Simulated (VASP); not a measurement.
# Ti2Al (P-3m1) in VASP: relaxation of cell and atoms with PBE

Aim: the relaxation of cell and atoms of Ti2Al with PBE.

Everything below comes from runs of VASP 6.6.1. Logs are shortened: lines on timing, memory, paths and dates and some standing lists are left out, and cuts for length are marked.

## Step 1: The cell of the first run

Symmetry: P-3m1, No. 164, trigonal system. Conventional cell: a = 4.162 Å, b = 4.162 Å, c = 2.891 Å, α = 90.00°, β = 90.00°, γ = 120.00°. Within 3.2 Å of Ti (site symmetry 3m) lie 5 Ti at 2.44 to 2.89 Å and 6 Al at 2.71 to 2.91 Å. Within 3.6 Å of Al (site symmetry -3m) lie 12 Ti at 2.71 to 2.91 Å and 2 Al at 2.89 Å.

The cell was generated, and may not be a known phase.

## Step 2: Relaxation of cell and atoms, PBE

INCAR reads:

```
SYSTEM = Ti2Al
PREC     = Accurate       ! precision mode
ENCUT    = 550            ! plane-wave cutoff, eV
EDIFF    = 1E-7           ! SCF threshold, eV
ISMEAR   = 0              ! smearing method
SIGMA    = 0.1            ! smearing width, eV
LREAL    = .FALSE.        ! projectors in reciprocal space
LASPH    = .TRUE.         ! aspherical terms in the spheres
NELM     = 120            ! most SCF steps
ALGO     = Normal         ! electronic algorithm
ISIF     = 3              ! what is computed and relaxed
LWAVE    = .FALSE.        ! write WAVECAR
LCHARG   = .FALSE.        ! write CHGCAR
GGA      = PE             ! functional
IBRION   = 2              ! ionic algorithm
NSW      = 90             ! ionic steps
EDIFFG   = -0.04          ! ionic threshold
GGA_COMPAT= .FALSE.      
NELMIN   = 4            
KPAR     = 8
```

KPOINTS reads:

```
Automatic mesh
0
G
  6 6 6
  0 0 0
```

POSCAR reads:

```
Ti2Al
1.0
    4.1621102400      0.0000000000      0.0000000000
   -2.0810551200      3.6044932000      0.0000000000
    0.0000000000      0.0000000000      2.8906563700
Ti Al
2 1
Direct
    0.3333333300      0.6666666700      0.4300000100
    0.6666666700      0.3333333300      0.5699999900
    0.0000000000      0.0000000000      0.0000000000
```

Potentials or basis: VASP PAW PBE potentials, release 64 (Ti_sv, Al).

The run is started by

```bash
$ cat potpaw_PBE.64/Ti_sv/POTCAR potpaw_PBE.64/Al/POTCAR > POTCAR
$ mpirun -np 8 vasp_std > vasp.out
```

OUTCAR:

```text
SYSTEM = Ti2Al
   PREC = Accurate
   ENCUT = 550
   EDIFF = 1E-7
   ISMEAR = 0
   LREAL = .FALSE.
   LASPH = .TRUE.
   NELM = 120
   ISIF = 3
   GGA = PE
   IBRION = 2
   NSW = 90
   EDIFFG = -0.04
   NELMIN = 4

 ion  position               nearest neighbor table
   1  0.333  0.667  0.430-   2 2.44   2 2.44   2 2.44   3 2.71   3 2.71   3 2.71   3 2.91   3 2.91
                             3 2.91
   2  0.667  0.333  0.570-   1 2.44   1 2.44   1 2.44   3 2.71   3 2.71   3 2.71   3 2.91   3 2.91
                             3 2.91
   3  0.000  0.000  0.000-   1 2.71   2 2.71   1 2.71   2 2.71   2 2.71   1 2.71   2 2.91   1 2.91
                             1 2.91   2 2.91   2 2.91   1 2.91

  LATTYP: Found a hexagonal cell.
 ALAT       =     4.1621102400
 C/A-ratio  =     0.6945170126

  Lattice vectors:

 A1 = (   4.1621102400,   0.0000000000,   0.0000000000)
 A2 = (  -2.0810551200,   3.6044932000,   0.0000000000)
 A3 = (   0.0000000000,   0.0000000000,   2.8906563700)

Analysis of symmetry for initial positions (statically):
=====================================================================
 Subroutine PRICEL returns:
 Original cell was already a primitive cell.

 Routine SETGRP: Setting up the symmetry group for a
 hexagonal supercell.

 Subroutine GETGRP returns: Found 12 space group operations
 (whereof 12 operations were pure point group operations)
 out of a pool of 24 trial point group operations.

The static configuration has the point symmetry D_3d.

Analysis of symmetry for dynamics (positions and initial velocities):
=====================================================================
 Subroutine PRICEL returns:
 Original cell was already a primitive cell.

 Routine SETGRP: Setting up the symmetry group for a
 hexagonal supercell.

 Subroutine GETGRP returns: Found 12 space group operations
 (whereof 12 operations were pure point group operations)
 out of a pool of 24 trial point group operations.

The dynamic configuration has the point symmetry D_3d.

 Subroutine INISYM returns: Found 12 space group operations
 (whereof 12 operations are pure point group operations),
 and found     1 'primitive' translations

----------------------------------------------------------------------------------------

                                     Primitive cell

  volume of cell :      43.3665

  direct lattice vectors                    reciprocal lattice vectors
     4.162110240  0.000000000  0.000000000     0.240262737  0.138715756  0.000000000
    -2.081055120  3.604493200  0.000000000     0.000000000  0.277431512  0.000000000
     0.000000000  0.000000000  2.890656370     0.000000000  0.000000000  0.345942192

  length of vectors
     4.162110240  4.162110239  2.890656370     0.277431512  0.277431512  0.345942192

  position of ions in fractional coordinates (direct lattice)
     0.333333330  0.666666670  0.430000010
     0.666666670  0.333333330  0.569999990
     0.000000000  0.000000000  0.000000000

  ion indices of the primitive-cell ions
   primitive index   ion index
                 1           1
                 2           2
                 3           3

----------------------------------------------------------------------------------------

 KPOINTS: Automatic mesh

Automatic generation of k-mesh.
 Grid dimensions read from file:
 generate k-points for:    6    6    6

 Generating k-lattice:

  Cartesian coordinates                     Fractional coordinates (reciprocal lattice)
     0.040043790  0.023119293  0.000000000     0.166666667  0.000000000  0.000000000
     0.000000000  0.046238585  0.000000000     0.000000000  0.166666667  0.000000000
     0.000000000  0.000000000  0.057657032     0.000000000  0.000000000  0.166666667

  Length of vectors
     0.046238585  0.046238585  0.057657032

  Shift w.r.t. Gamma in fractional coordinates (k-lattice)
     0.000000000  0.000000000  0.000000000

 Subroutine IBZKPT returns following result:
 ===========================================

 Found     34 irreducible k-points:

 Following reciprocal coordinates:
            Coordinates               Weight
  0.000000  0.000000  0.000000      1.000000
  0.166667  0.000000  0.000000      6.000000
  0.333333  0.000000  0.000000      6.000000
  0.500000  0.000000  0.000000      3.000000
  0.166667  0.166667  0.000000      6.000000
  0.333333  0.166667  0.000000     12.000000
[... 16 lines left out ...]
  0.500000  0.000000  0.333333      6.000000
  0.166667  0.166667  0.333333     12.000000
 [... further k-points ...]
   k-points           NKPTS =     34   k-points in BZ     NKDIM =     34   number of bands    NBANDS=     17
   number of dos      NEDOS =    301   number of ions     NIONS =      3
   total plane-waves  NPLWV =  24576
   dimension x,y,z NGX =    32 NGY =   32 NGZ =   24
   dimension x,y,z NGXF=    64 NGYF=   64 NGZF=   48
   ions per type =               2   1
   NGX,Y,Z   is equivalent  to a cutoff of  12.78, 12.78, 13.80 a.u.
   NGXF,Y,Z  is equivalent  to a cutoff of  25.56, 25.56, 27.61 a.u.
 SYSTEM =  Ti2Al
   PREC   = accura    normal or accurate (medium, high low for compatibility)
   ISTART =      0    job   : 0-new  1-cont  2-samecut
   ICHARG =      2    charge: 1-file 2-atom 10-const
   ISPIN  =      1    spin polarized calculation?
   LNONCOLLINEAR =      F non collinear calculations
   LSORBIT =      F    spin-orbit coupling
   LASPH  =      T    aspherical Exc in radial PAW
   ENCUT  =  550.0 eV  40.42 Ry    6.36 a.u.   7.96  7.96  5.53*2*pi/ulx,y,z
   NELM   =    120;   NELMIN=  4; NELMDL= -5     # of ELM steps
   EDIFF  = 0.1E-06   stopping-criterion for ELM
   LREAL  =      F    real-space projection
   EDIFFG = -.4E-01   stopping-criterion for IOM
   NSW    =     90    number of steps for IOM
   IBRION =      2    ionic relax: 0-MD 1-quasi-New 2-CG
   NFREE  =      1    steps in history (QN), initial steepest desc. (CG)
   ISIF   =      3    stress and relaxation
   ISYM   =      2    0-nonsym 1-usesym 2-fastsym
   POTIM  = 0.5000    time-step for ionic-motion
   TEBEG  =    0.0;   TEEND  =   0.0 temperature during run
   PSTRESS=    0.0 pullay stress
   NELECT =      27.0000    total number of electrons
   NUPDOWN=      -1.0000    fix difference up-down
   EMIN   =  10.00;   EMAX   =-10.00  energy-range for DOS
   EFERMI =   0.00;   METHOD = LEGACY
   ISMEAR =     0;   SIGMA  =   0.10  broadening in eV -4-tet -1-fermi 0-gaus
   EFERMI_NEDOS =   21; number of points for ismear=-14 and -15
   IALGO  =     38    algorithm
   IMIX   =      4    mixing-type and parameters
     AMIX     =   0.40;   BMIX     =  1.00
     AMIX_MAG =   1.60;   BMIX_MAG =  1.00
  volume/ion in A,a.u.               =      14.46        97.55
  Fermi-wavevector in a.u.,A,eV,Ry     =   1.397906  2.641659 26.587709  1.954141
  Thomas-Fermi vector in A             =   2.521116
   LORBIT       =      0    0 simple, 1 ext, 2 COOP (PROOUT), +10 PAW based schemes
   GGA     = PE    functional components
   LHFCALC =     F    Hartree Fock is set to
   AEXX    =    0.0000 exact exchange contribution
   IVDW    =     0    specifies the selected vdW correction
   LEPSILON=     F    determine dielectric tensor
   LRPA    =     F    only Hartree local field effects (RPA)
 conjugate gradient relaxation of ions
 non-spin polarized calculation
 Gauss-broadening in eV      SIGMA  =   0.10
  energy-cutoff  :      550.00
  volume of cell :       43.37
 maximum number of plane-waves:      1284
   NGX = 15   NGY = 15   NGZ = 11

--------------------------------------- Ionic step        1  -------------------------------------------

 number of electron      26.9999997 magnetization

 Free energy of the ion-electron system (eV)
  ---------------------------------------------------
  ext. energy  EPLUGINS =         0.00000000
  ---------------------------------------------------
  free energy    TOTEN  =       -19.20892703 eV

  energy without entropy =      -19.18873063  energy(sigma->0) =      -19.19882883

------------------------ aborting loop because EDIFF is reached ----------------------------------------

  FORCE on cell =-STRESS in cart. coord.  units (eV):
  Direction    XX          YY          ZZ          XY          YZ          ZX
  --------------------------------------------------------------------------------------
  -------------------------------------------------------------------------------------
  Total        7.2312722      7.2312722     -0.1732666      0.0000000      0.0000000     -0.0000000
  in kB      267.1597543    267.1597541     -6.4013454      0.0000000      0.0000000     -0.0000000
  external PRESSURE =     175.9727210 kB  Pullay stress =       0.0000000 kB
[... 92 lines left out ...]
  FREE ENERGIE OF THE ION-ELECTRON SYSTEM (eV)
  ---------------------------------------------------
  free  energy   TOTEN  =       -19.7861304741 eV

  energy  without entropy=      -19.7621341293  energy(sigma->0) =      -19.77413230

[... ionic steps 4 to 11 ...]

--------------------------------------- Ionic step       12  -------------------------------------------

 number of electron      27.0000008 magnetization

------------------------ aborting loop because EDIFF is reached ----------------------------------------

  FORCE on cell =-STRESS in cart. coord.  units (eV):
  Direction    XX          YY          ZZ          XY          YZ          ZX
  --------------------------------------------------------------------------------------
  -------------------------------------------------------------------------------------
  Total       -0.2538429     -0.2538429      0.3722726     -0.0000000     -0.0000000     -0.0000000
  in kB       -8.3273842     -8.3273842     12.2125005     -0.0000000     -0.0000000     -0.0000000
  external PRESSURE =      -1.4807560 kB  Pullay stress =       0.0000000 kB
[... 59 lines left out ...]
  energy  without entropy=      -19.9480433483  energy(sigma->0) =      -19.95905349

--------------------------------------- Ionic step       14  -------------------------------------------

 number of electron      27.0000009 magnetization

 Free energy of the ion-electron system (eV)
  ---------------------------------------------------
  ext. energy  EPLUGINS =         0.00000000
  ---------------------------------------------------
  free energy    TOTEN  =       -19.97251661 eV

  energy without entropy =      -19.95036572  energy(sigma->0) =      -19.96144116

 E-fermi :   8.4059     XC(G=0): -11.2753

 val. band max:        8.4053963445   @ k =  -0.1667   0.5000   0.3333
 cond. band min:       8.4423200383   @ k =   0.3333   0.0000   0.0000
 fundamental gap:      0.0369236938
 Fermi energy:         8.4059136375

 k-point     1 :       0.0000    0.0000    0.0000
  band No.  band energies     occupation
      1     -48.1105      2.00000
      2     -47.9170      2.00000
      3     -24.6000      2.00000
      4     -24.6000      2.00000
      5     -24.0272      2.00000
      6     -24.0272      2.00000
[... 9 lines left out ...]
     16      10.6739      0.00000
     17      10.6739      0.00000
[... 443 lines left out ...]
      1     -48.0139      2.00000
      2     -47.8883      2.00000
      3     -24.5729      2.00000
      4     -24.4774      2.00000
      5     -24.4564      2.00000
      6     -24.3584      2.00000
[... 9 lines left out ...]
     16       9.9745      0.00000
     17      10.2403      0.00000

 [... further k-points ...]

------------------------ aborting loop because EDIFF is reached ----------------------------------------

  FORCE on cell =-STRESS in cart. coord.  units (eV):
  Direction    XX          YY          ZZ          XY          YZ          ZX
  --------------------------------------------------------------------------------------
  -------------------------------------------------------------------------------------
  Total       -0.0904930     -0.0904930     -0.0196311     -0.0000000      0.0000000      0.0000000
  in kB       -2.9699002     -2.9699002     -0.6442752     -0.0000000      0.0000000      0.0000000
  external PRESSURE =      -2.1946919 kB  Pullay stress =       0.0000000 kB
[... 18 lines left out ...]
  FREE ENERGIE OF THE ION-ELECTRON SYSTEM (eV)
  ---------------------------------------------------
  free  energy   TOTEN  =       -19.9725166053 eV

  energy  without entropy=      -19.9503657237  energy(sigma->0) =      -19.96144116

 reached required accuracy - stopping structural energy minimisation
```

It took 1.7 min on 8 MPI ranks of Intel Xeon Platinum 8375C at 2.90GHz (Ice Lake), shared host; peak memory 0.19 GiB.

Results:

```yaml
Free_energy: -19.9725 eV
Relaxed_volume: 16.27 Å³/atom
Relaxed_cell: a = 4.548 Å, b = 4.548 Å, c = 2.725 Å, α = 90.00°, β = 90.00°, γ = 120.00°
Space_group_after_relaxing_to_0.1_Å: P6/mmm (No. 191)
Energy_gained_by_relaxing: 254.5 meV/atom
Ionic_steps: 14
Pressure_after_relaxing: -0.2 GPa
Largest_force_after_relaxing: 0.021 eV/Å
Band_gap_on_the_k_mesh: zero (an odd number of electrons rules out a gap without spin polarisation)
```

Forces in eV/Å, atoms in the order of the input:
```
Ti   0.000  0.000 -0.021
Ti   0.000  0.000  0.021
Al   0.000  0.000  0.000
```

The path:
```
step  energy change (eV)  largest force (eV/Å)  pressure (GPa)  volume (Å³)
   1              0.0000                0.6304           17.60        43.37
   2             -0.5143                0.3206           -8.62        53.89
   3             -0.5772                0.4152           -3.64        50.86
   4             -0.6903                0.3977           -0.66        49.28
   5             -0.6975                0.3818            0.48        48.80
   6             -0.7122                0.3434           -0.12        49.00
   7             -0.7406                0.1950           -1.67        49.62
   8             -0.7106                0.1829           -4.02        50.86
   9             -0.7442                0.0912           -2.38        49.94
  10             -0.7523                0.0484           -1.72        49.59
  11             -0.7596                0.0514           -0.21        48.87
  12             -0.7596                0.0559           -0.15        48.84
  13             -0.7611                0.0475           -0.18        48.83
  14             -0.7636                0.0210           -0.22        48.82
```

Final structure:
```xyz
3
Lattice="4.5479 0.0000 0.0000 -2.2740 3.9386 0.0000 0.0000 0.0000 2.7254" Properties=species:S:1:pos:R:3 pbc="T T T"
Ti    0.0000    2.6257    1.3683
Ti    2.2740    1.3129    1.3571
Al    0.0000    0.0000    0.0000
```

Levels at points of the mesh, in eV from the Fermi level:
| k point | band 12 | band 13 | band 14 | band 15 | band 16 | band 17 |
| --- | --- | --- | --- | --- | --- | --- |
| (0.00, 0.00, 0.00) | -1.42 | -0.10 | 0.23 | 0.23 | 2.27 | 2.27 |
| (0.50, 0.00, 0.00) | -1.46 | -0.49 | -0.15 | -0.02 | 2.05 | 2.25 |
| (0.00, 0.00, 0.50) | -1.42 | 0.21 | 0.21 | 0.39 | 0.39 | 1.38 |
| (0.50, 0.00, 0.50) | -1.41 | -0.46 | 0.20 | 0.35 | 1.74 | 3.07 |

Caveat: the k points lie up to 0.38 Å⁻¹ apart in the final cell, too coarse for converged energies and pressures of a metal.

The gap in the log of VASP goes by the Fermi energy; the results here count the filled bands.